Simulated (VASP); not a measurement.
# Ca: single point with BLYP

Crystal: Ca.

```xyz
1
Lattice="3.5713 0.0000 0.0000 0.0000 3.5713 0.0000 0.0000 0.0000 3.5713" Properties=species:S:1:pos:R:3 pbc="T T T"
Ca    0.0000    0.0000    0.0000
```

This isn't the form of Ca at room conditions, which is fcc.

```
Program                : VASP 6.6.1
Task                   : single point
Functional             : BLYP
Potentials or basis    : VASP PAW PBE potentials, release 64 (Ca_sv)
Cutoff                 : 500 eV
k mesh                 : 9 × 9 × 9
Occupations            : fermi-dirac, width 0.1 eV
Spin                   : no spin polarisation
Dipole correction      : no
Further INCAR settings : ALGO = Normal; EDIFF = 1e-06; NBANDS = 11
```

The pressure is 0.0 GPa and the band gap on the k mesh is zero (bands 5 and 6 overlap by 0.68 eV).

Levels at points of the mesh, in eV from the Fermi level:
```tsv
k point	band 3	band 4	band 5	band 6	band 7	band 8
(0.00, 0.00, 0.00)	-23.28	-23.28	-3.72	0.69	0.69	3.67
```

It took 22 s on 1 thread of Intel Xeon 8481C, with other jobs on the host, peak memory 0.16 GiB.

Caveat: the PAW data sets were made with another functional, which shifts forces and pressure a little.
